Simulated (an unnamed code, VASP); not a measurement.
Al: VASP beside the unnamed code

The input INCAR:

```
PREC = Accurate
ENCUT = 500
EDIFF = 1E-6
ISMEAR = 0
SIGMA = 0.1
LREAL = False
LASPH = True
NELM = 120
ALGO = Normal
ISIF = 2
LWAVE = False
LCHARG = False
GGA = PE
NBANDS = 10
GGA_COMPAT = False
```

The input KPOINTS:

```
Automatic mesh
0
Gamma
  6 6 6
```

The input POSCAR:

```
Al
1.0
    2.2426818810      1.2948129877      3.9492366415
   -2.2426818810      1.2948129877      3.9492366415
    0.0000000000     -2.5896259753      3.9492366415
Al
2
Direct
    0.0000000000      0.0000000000      0.0000000000
    0.5000000000      0.5000000000      0.5000000000
```

Input for the unnamed code:

```yaml
crystal:
  lattice:
    - [2.242681881, 1.2948129877, 3.9492366415]
    - [-2.242681881, 1.2948129877, 3.9492366415]
    - [0.0, -2.5896259753, 3.9492366415]
  atoms:
    - { symbol: Al, position: [0.0, 0.0, 0.0] }
    - { symbol: Al, position: [0.5, 0.5, 0.5] }
basis:
  ecutwfc: 420
kpoints:
  mp_grid: { grid: [6, 6, 6] }
hamiltonian:
  xc: pbe
scf:
  occupations: { method: gaussian, width: 0.1 }
output:
  forces: true
  stress: true
  eigenvalues: true
```

Alike in both runs: task single point; functional PBE; k mesh 6 × 6 × 6; occupations gaussian, width 0.1 eV; no spin polarisation.

```csv
,VASP,unnamed code
version,VASP 6.6.1,unnamed code
potentials or method,"VASP PAW PBE potentials, release 64 (Al), cutoff 500 eV","scalar-relativistic, plane waves, PAW"
valence electrons in the cell,6,6
```

The unnamed code gave:

```
gap on the k mesh at the Fermi level (eV)                     : none
pressure (GPa)                                                : -8.6
traceless stress, the component that is largest in VASP (GPa) : 0.36
```

Which values does VASP return?

gap on the k mesh at the Fermi level (eV): none; pressure (GPa): -8.6; traceless stress, the component that is largest in VASP (GPa): 0.35.

A gap of «none» marks a metal or a gap that the smearing closes. The functional is the same, so the differences come from potentials, cutoffs and numerics.

How long it took:

|  | VASP | unnamed code |
| --- | --- | --- |
| wall time | not given | 0.41 s |
| run on | 1 core | 2 threads |
| processor | Intel Xeon 8259CL | Intel Xeon Platinum 8488C (Sapphire Rapids) |
| launch command | `mpirun -np 1 vasp_std > vasp.out` | `dft run input.yaml --threads 2 --pin off --max-ram 5120MiB --backend cpu --events-out ev --progress --plain --runs-dir out` |

Each time is that of a single run on a host shared with other jobs, which can slow it. A run may also have computed things that aren't shown. The unnamed code was a development build.
